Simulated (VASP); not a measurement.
# Mg32HO32 (a cell with a defect) in VASP: single point with PBE

Aim: the single point of Mg32HO32 (a cell with a defect) with PBE.

Everything below comes from runs of VASP 6.6.1. Logs are shortened: lines on timing, memory, paths and dates and some standing lists are left out, and cuts for length are marked.

### 1 The cell of the first run

The cell holds a defect, 65 atoms: a = 8.429 Å, b = 8.429 Å, c = 8.429 Å, α = 90.00°, β = 90.00°, γ = 90.00°.

### 2 Single point, PBE

INCAR reads:

```
  PREC = Accurate
  ENCUT = 520
  EDIFF = 1E-6
  ISMEAR = -1
  SIGMA = 0.05
  LREAL = Auto
  LASPH = True
  NELM = 80
  ALGO = Normal
  ISIF = 2
  LWAVE = False
  LCHARG = False
  GGA = PE
  NELECT = 258.0
  ISYM = 0
  NBANDS = 166
```

KPOINTS reads:

```
Automatic mesh
0
Gamma
  1 1 1
  0.25 0.25 0.25
```

POSCAR reads:

```
Mg32HO32
1.0
    8.4288080000      0.0000000000      0.0000000000
    0.0000000000      8.4288080000      0.0000000000
    0.0000000000      0.0000000000      8.4288080000
O Mg H
32 32 1
Direct
    0.2501440000      0.9969970000      0.9970150000
    0.2505740000      0.0003230000      0.5001100000
    0.2505900000      0.5000720000      0.0002960000
    0.2325260000      0.5176840000      0.5176990000
    0.7506070000      0.0000740000      0.0001240000
    0.7537280000      0.9968610000      0.5006010000
    0.7537800000      0.5005270000      0.9968680000
    0.7501990000      0.5000170000      0.5000460000
    0.9974770000      0.2495580000      0.9970280000
    0.0008000000      0.2500670000      0.5001220000
    0.0006400000      0.7501340000      0.0001280000
    0.9973970000      0.7532580000      0.5006330000
    0.5006120000      0.2500930000      0.0003730000
    0.5183070000      0.2320000000      0.5178790000
    0.5011000000      0.7532730000      0.9968980000
    0.5004760000      0.7496740000      0.5000690000
    0.9975290000      0.9970050000      0.2496280000
    0.0006400000      0.0001090000      0.7501500000
    0.0008000000      0.5000780000      0.2500780000
    0.9974520000      0.5006240000      0.7532520000
    0.5005750000      0.0003120000      0.2501620000
    0.5010910000      0.9968520000      0.7532730000
    0.5182930000      0.5177770000      0.2320300000
    0.5005130000      0.5000190000      0.7497110000
    0.2330040000      0.2325460000      0.2325430000
    0.2506500000      0.2501230000      0.7497530000
    0.2506260000      0.7497050000      0.2501770000
    0.2500850000      0.7532260000      0.7532470000
    0.7502520000      0.2500810000      0.2502010000
    0.7538120000      0.2495970000      0.7532790000
    0.7537940000      0.7532440000      0.2496870000
    0.7506120000      0.7500280000      0.7500610000
    0.0005570000      0.0000060000      0.0000150000
    0.0007240000      0.0002200000      0.4996580000
    0.0007330000      0.4996060000      0.0002400000
    0.9981640000      0.5021330000      0.5021770000
    0.5001350000      0.0002570000      0.0002770000
    0.5026030000      0.9976850000      0.5021860000
    0.5026150000      0.5020910000      0.9977290000
    0.4973510000      0.4968250000      0.4969020000
    0.2485890000      0.2480510000      0.9979400000
    0.2540530000      0.2535610000      0.4967130000
    0.2511100000      0.7499560000      0.0002520000
    0.2484090000      0.7522320000      0.5022280000
    0.7504830000      0.2505460000      0.0002390000
    0.7527860000      0.2479130000      0.5021990000
    0.7506670000      0.7501330000      0.0000470000
    0.7504430000      0.7499450000      0.4995840000
    0.2485320000      0.9979040000      0.2481440000
    0.2511310000      0.0002200000      0.7499840000
    0.2540810000      0.4966170000      0.2536180000
    0.2484780000      0.5020920000      0.7522450000
    0.7505110000      0.0001880000      0.2505740000
    0.7506800000      0.9999920000      0.7501580000
    0.7527490000      0.5021560000      0.2479050000
    0.7504550000      0.4995360000      0.7499870000
    0.9984130000      0.2480450000      0.2480630000
    0.0007640000      0.2505520000      0.7499820000
    0.0007470000      0.7499230000      0.2506210000
    0.0005080000      0.7501170000      0.7502240000
    0.4972690000      0.2534840000      0.2536320000
    0.5027060000      0.2478690000      0.7523010000
    0.5026420000      0.7522410000      0.2479840000
    0.5001280000      0.7499160000      0.7500290000
    0.3760980000      0.3753620000      0.3755040000
```

Potentials or basis: VASP PAW PBE potentials, release 64 (O, Mg, H).

The run is started by

```sh
$ cat potpaw_PBE.64/O/POTCAR potpaw_PBE.64/Mg/POTCAR potpaw_PBE.64/H/POTCAR > POTCAR
$ mpirun -np 1 vasp_std > vasp.out
```

OUTCAR:

```text
PREC = Accurate
   ENCUT = 520
   EDIFF = 1E-6
   ISMEAR = -1
   LREAL = Auto
   LASPH = True
   NELM = 80
   ISIF = 2
   GGA = PE
   NELECT = 258.0
   ISYM = 0

 ion  position               nearest neighbor table
   1  0.250  0.997  0.997-  50 2.08  43 2.08  33 2.10  37 2.11  41 2.12  49 2.12
   2  0.251  0.000  0.500-  44 2.09  34 2.11  50 2.11  49 2.12  38 2.12  42 2.13
   3  0.251  0.500  0.000-  52 2.09  35 2.11  43 2.11  41 2.12  39 2.12  51 2.14
   4  0.233  0.518  0.518-  36 1.98  44 1.99  52 1.99  51 2.24  42 2.24  40 2.25
   5  0.751  0.000  0.000-  47 2.11  33 2.11  54 2.11  53 2.11  45 2.11  37 2.11
   6  0.754  0.997  0.501-  48 2.08  34 2.08  54 2.10  53 2.11  46 2.12  38 2.12
[... 72 lines left out ...]
  56  0.750  0.500  0.750-   7 2.08  20 2.08   8 2.11  24 2.11  30 2.11  32 2.11  36 2.95  39 2.95
                            45 2.98  58 2.98  46 2.98  62 2.98  35 2.98  60 2.98  47 2.98  64 2.98
  57  0.998  0.248  0.248-  25 1.99  29 2.09   9 2.12  17 2.12  19 2.12  10 2.12  45 2.95  53 2.95
                            33 2.96  35 2.98  34 2.98  46 2.98  55 2.98  49 2.98  41 2.98  51 3.01
  58  0.001  0.251  0.750-  30 2.08   9 2.08  10 2.11  26 2.11  20 2.11  18 2.11  46 2.95  41 2.95
                            52 2.98  56 2.98  35 2.98  36 2.98  45 2.98  33 2.98  54 2.98  34 2.98
  59  0.001  0.750  0.251-  31 2.08  17 2.08  19 2.11  27 2.11  12 2.11  11 2.11  49 2.95  55 2.95
                            48 2.98  44 2.98  34 2.98  36 2.98  53 2.98  47 2.98  33 2.98  35 2.98
  60  0.001  0.750  0.750-  20 2.10  28 2.10  12 2.10  32 2.11  11 2.11  18 2.11  44 2.96  52 2.96
                            36 2.96  47 2.98  33 2.98  54 2.98  35 2.98  43 2.98  56 2.98  34 2.98
  61  0.497  0.253  0.254-  65 1.78  29 2.13  21 2.13  13 2.14  25 2.24  14 2.24  23 2.24  42 2.90
                            51 2.90  40 2.90  46 3.01  55 3.01  49 3.01  38 3.01  41 3.01  39 3.01
  62  0.503  0.248  0.752-  14 1.98  13 2.09  22 2.12  30 2.12  26 2.12  24 2.13  37 2.95  45 2.95
                            54 2.96  50 2.98  56 2.98  39 2.98  41 2.98  46 2.98  38 2.98  42 3.01
  63  0.503  0.752  0.248-  23 1.99  21 2.09  15 2.12  31 2.12  27 2.12  16 2.12  37 2.95  53 2.96
                            47 2.96  43 2.98  48 2.98  38 2.98  49 2.98  55 2.98  39 2.98  51 3.01
  64  0.500  0.750  0.750-  15 2.08  22 2.08  24 2.11  16 2.11  28 2.11  32 2.11  39 2.95  38 2.95
                            43 2.98  50 2.98  52 2.98  44 2.98  47 2.98  37 2.98  54 2.98  56 2.98
  65  0.376  0.375  0.376-  40 1.77  61 1.78  42 1.78  51 1.78

IMPORTANT INFORMATION: All symmetrisations will be switched off!
NOSYMM: (Re-)initialisation of all symmetry stuff for point group C_1.

----------------------------------------------------------------------------------------

                                     Primitive cell

  volume of cell :     598.8230

  direct lattice vectors                    reciprocal lattice vectors
     8.428808000  0.000000000  0.000000000     0.118640738  0.000000000  0.000000000
     0.000000000  8.428808000  0.000000000     0.000000000  0.118640738  0.000000000
     0.000000000  0.000000000  8.428808000     0.000000000  0.000000000  0.118640738

  length of vectors
     8.428808000  8.428808000  8.428808000     0.118640738  0.118640738  0.118640738

  position of ions in fractional coordinates (direct lattice)
     0.250144000  0.996997000  0.997015000
     0.250574000  0.000323000  0.500110000
     0.250590000  0.500072000  0.000296000
     0.232526000  0.517684000  0.517699000
     0.750607000  0.000074000  0.000124000
     0.753728000  0.996861000  0.500601000
[... 57 lines left out ...]
     0.500128000  0.749916000  0.750029000
     0.376098000  0.375362000  0.375504000

  ion indices of the primitive-cell ions
   primitive index   ion index
                 1           1
                 2           2
                 3           3
                 4           4
                 5           5
                 6           6
[... 57 lines left out ...]
                64          64
                65          65

----------------------------------------------------------------------------------------

 KPOINTS: Automatic mesh

Automatic generation of k-mesh.
 Grid dimensions read from file:
 generate k-points for:    1    1    1

 Generating k-lattice:

  Cartesian coordinates                     Fractional coordinates (reciprocal lattice)
     0.118640738  0.000000000  0.000000000     1.000000000  0.000000000  0.000000000
     0.000000000  0.118640738  0.000000000     0.000000000  1.000000000  0.000000000
     0.000000000  0.000000000  0.118640738     0.000000000  0.000000000  1.000000000

  Length of vectors
     0.118640738  0.118640738  0.118640738

  Shift w.r.t. Gamma in fractional coordinates (k-lattice)
     0.250000000  0.250000000  0.250000000

 Subroutine IBZKPT returns following result:
 ===========================================

 Found      4 irreducible k-points:

 Following reciprocal coordinates:
            Coordinates               Weight
  0.250000  0.250000  0.250000      2.000000
 -0.250000  0.250000  0.250000      2.000000
 -0.250000 -0.250000  0.250000      2.000000
  0.250000 -0.250000  0.250000      2.000000
   k-points           NKPTS =      4   k-points in BZ     NKDIM =      4   number of bands    NBANDS=    166
   number of dos      NEDOS =    301   number of ions     NIONS =     65
   total plane-waves  NPLWV = 262144
   dimension x,y,z NGX =    64 NGY =   64 NGZ =   64
   dimension x,y,z NGXF=   128 NGYF=  128 NGZF=  128
   ions per type =              32  32   1
   NGX,Y,Z   is equivalent  to a cutoff of  12.62, 12.62, 12.62 a.u.
   NGXF,Y,Z  is equivalent  to a cutoff of  25.25, 25.25, 25.25 a.u.
 SYSTEM =  unknown system
   PREC   = accura    normal or accurate (medium, high low for compatibility)
   ISTART =      0    job   : 0-new  1-cont  2-samecut
   ICHARG =      2    charge: 1-file 2-atom 10-const
   ISPIN  =      1    spin polarized calculation?
   LNONCOLLINEAR =      F non collinear calculations
   LSORBIT =      F    spin-orbit coupling
   LASPH  =      T    aspherical Exc in radial PAW
   ENCUT  =  520.0 eV  38.22 Ry    6.18 a.u.  15.67 15.67 15.67*2*pi/ulx,y,z
   NELM   =     80;   NELMIN=  2; NELMDL= -5     # of ELM steps
   EDIFF  = 0.1E-05   stopping-criterion for ELM
   LREAL  =      T    real-space projection
   EDIFFG = 0.1E-04   stopping-criterion for IOM
   NSW    =      0    number of steps for IOM
   IBRION =     -1    ionic relax: 0-MD 1-quasi-New 2-CG
   NFREE  =      0    steps in history (QN), initial steepest desc. (CG)
   ISIF   =      2    stress and relaxation
   ISYM   =      0    0-nonsym 1-usesym 2-fastsym
   POTIM  = 0.5000    time-step for ionic-motion
   TEBEG  =    0.0;   TEEND  =   0.0 temperature during run
   PSTRESS=    0.0 pullay stress
   NELECT =     258.0000    total number of electrons
   NUPDOWN=      -1.0000    fix difference up-down
   EMIN   =  10.00;   EMAX   =-10.00  energy-range for DOS
   EFERMI =   0.00;   METHOD = LEGACY
   ISMEAR =    -1;   SIGMA  =   0.05  broadening in eV -4-tet -1-fermi 0-gaus
   EFERMI_NEDOS =   21; number of points for ismear=-14 and -15
   IALGO  =     38    algorithm
   IMIX   =      4    mixing-type and parameters
     AMIX     =   0.40;   BMIX     =  1.00
     AMIX_MAG =   1.60;   BMIX_MAG =  1.00
  volume/ion in A,a.u.               =       9.21        62.17
  Fermi-wavevector in a.u.,A,eV,Ry     =   1.236465  2.336580 20.801216  1.528846
  Thomas-Fermi vector in A             =   2.371073
   LORBIT       =      0    0 simple, 1 ext, 2 COOP (PROOUT), +10 PAW based schemes
   GGA     = PE    functional components
   LHFCALC =     F    Hartree Fock is set to
   AEXX    =    0.0000 exact exchange contribution
   IVDW    =     0    specifies the selected vdW correction
   LEPSILON=     F    determine dielectric tensor
   LRPA    =     F    only Hartree local field effects (RPA)
 non-spin polarized calculation
  energy-cutoff  :      520.00
  volume of cell :      598.82
 maximum number of plane-waves:     16125
 NGX is ok and might be reduce to    64

 number of electron     257.9999959 magnetization

 Free energy of the ion-electron system (eV)
  ---------------------------------------------------
  ext. energy  EPLUGINS =         0.00000000
  ---------------------------------------------------
  free energy    TOTEN  =      -374.33302458 eV

  energy without entropy =     -374.33302458  energy(sigma->0) =     -374.33302458

 E-fermi :   7.0590     XC(G=0): -11.1137

 val. band max:        5.7858779579   @ k =   0.2500  -0.2500   0.2500
 cond. band min:       8.9227023576   @ k =   0.2500   0.2500   0.2500
 fundamental gap:      3.1368243996
 Fermi energy:         7.0590390518

 k-point     1 :       0.2500    0.2500    0.2500
  band No.  band energies     occupation
      1     -13.9412      2.00000
      2     -13.5722      2.00000
      3     -13.5718      2.00000
      4     -13.5144      2.00000
      5     -13.2614      2.00000
      6     -13.2608      2.00000
[... 565 lines left out ...]
    140      11.9798      0.00000
    141      12.2096      0.00000
 [bands above 141 left out]

------------------------ aborting loop because EDIFF is reached ----------------------------------------

  FORCE on cell =-STRESS in cart. coord.  units (eV):
  Direction    XX          YY          ZZ          XY          YZ          ZX
  --------------------------------------------------------------------------------------
  -------------------------------------------------------------------------------------
  Total       31.7757441     31.8056064     31.8186852     -0.0405609     -0.0556030     -0.0368224
  in kB       85.0174018     85.0972996     85.1322926     -0.1085224     -0.1487682     -0.0985199
  external PRESSURE =      85.0823313 kB  Pullay stress =       0.0000000 kB

 VOLUME and BASIS-vectors are now :
 -----------------------------------------------------------------------------
  energy-cutoff  :      520.00
  volume of cell :      598.82
      direct lattice vectors                 reciprocal lattice vectors
     8.428808000  0.000000000  0.000000000     0.118640738  0.000000000  0.000000000
     0.000000000  8.428808000  0.000000000     0.000000000  0.118640738  0.000000000
     0.000000000  0.000000000  8.428808000     0.000000000  0.000000000  0.118640738

 POSITION                                       TOTAL-FORCE (eV/Angst)
 -----------------------------------------------------------------------------------
      2.10842      8.40350      8.40365        -0.000432     -0.008911     -0.007934
      2.11204      0.00272      4.21533         0.002175      0.004419      0.002258
      2.11217      4.21501      0.00249         0.002599      0.001005      0.008059
      1.95992      4.36346      4.36359         0.020836     -0.003675     -0.002236
      6.32672      0.00062      0.00105         0.003914      0.000083     -0.000844
      6.35303      8.40235      4.21947         0.007965     -0.010074      0.000872
[... 57 lines left out ...]
      4.21548      6.32090      6.32185        -0.007714      0.004875     -0.002193
      3.17006      3.16385      3.16505        -0.013114     -0.008374     -0.012522
 -----------------------------------------------------------------------------------
    total drift:                                0.055172      0.010724      0.010345

  FREE ENERGIE OF THE ION-ELECTRON SYSTEM (eV)
  ---------------------------------------------------
  free  energy   TOTEN  =      -374.3330245823 eV

  energy  without entropy=     -374.3330245822  energy(sigma->0) =     -374.33302458
```

Wall time 15 min (1 thread of Intel Xeon Platinum 8259CL at 2.50GHz (Skylake/Cascade Lake), shared host); peak memory 0.71 GiB.

What came out:

```
Free energy   : -374.3330 eV
Largest force : 0.062 eV/Å
```

Forces on the atoms (eV/Å):
```
O    0.000 -0.009 -0.008
O    0.002  0.004  0.002
O    0.003  0.001  0.008
O    0.021 -0.004 -0.002
O    0.004  0.000 -0.001
O    0.008 -0.010  0.001
O    0.003  0.003 -0.008
O   -0.003  0.004  0.004
O   -0.008  0.001 -0.009
O    0.009 -0.001  0.002
O    0.001 -0.002  0.001
O   -0.011  0.004  0.000
O    0.005 -0.005  0.003
O   -0.008  0.022 -0.009
O    0.000  0.002 -0.005
O    0.011 -0.003  0.005
O   -0.012 -0.010 -0.002
O    0.002 -0.002  0.000
O    0.007  0.001  0.000
O   -0.015 -0.005  0.008
O    0.007  0.004 -0.005
O    0.000 -0.006  0.008
O   -0.010 -0.006  0.023
O    0.010  0.002  0.000
O    0.012  0.012  0.014
O    0.002 -0.005  0.004
O    0.001  0.003 -0.005
O    0.001  0.006  0.008
O    0.000 -0.003 -0.012
O   -0.001 -0.003  0.006
O   -0.002  0.004 -0.009
O    0.000  0.001  0.003
Mg   0.002  0.003  0.005
Mg  -0.002 -0.002 -0.004
Mg   0.002 -0.004 -0.001
Mg   0.003 -0.005 -0.007
Mg  -0.006 -0.005 -0.001
Mg  -0.002 -0.001 -0.005
Mg  -0.004 -0.002 -0.001
Mg  -0.035 -0.036 -0.038
Mg   0.001  0.003 -0.004
Mg   0.032  0.033 -0.033
Mg   0.001 -0.001  0.000
Mg   0.003 -0.001 -0.008
Mg   0.000  0.003  0.003
Mg   0.000  0.002 -0.005
Mg  -0.003 -0.001  0.001
Mg   0.002  0.002  0.000
Mg   0.005 -0.004 -0.001
Mg  -0.001 -0.002  0.000
Mg   0.033 -0.031  0.032
Mg  -0.001 -0.001  0.001
Mg  -0.003  0.002  0.008
Mg  -0.003  0.001 -0.002
Mg   0.003 -0.006  0.007
Mg   0.003  0.000  0.000
Mg  -0.006  0.004  0.005
Mg  -0.001  0.005  0.001
Mg   0.002  0.002  0.003
Mg   0.003  0.000 -0.006
Mg  -0.035  0.035  0.032
Mg  -0.007  0.006  0.002
Mg  -0.006  0.003  0.003
Mg  -0.008  0.005 -0.002
H   -0.013 -0.008 -0.013
```

Caveat: the cell carries a net charge on a neutralising background, which shifts energy and pressure; the cell is charged against a uniform background, so pressure and absolute levels hang on convention.
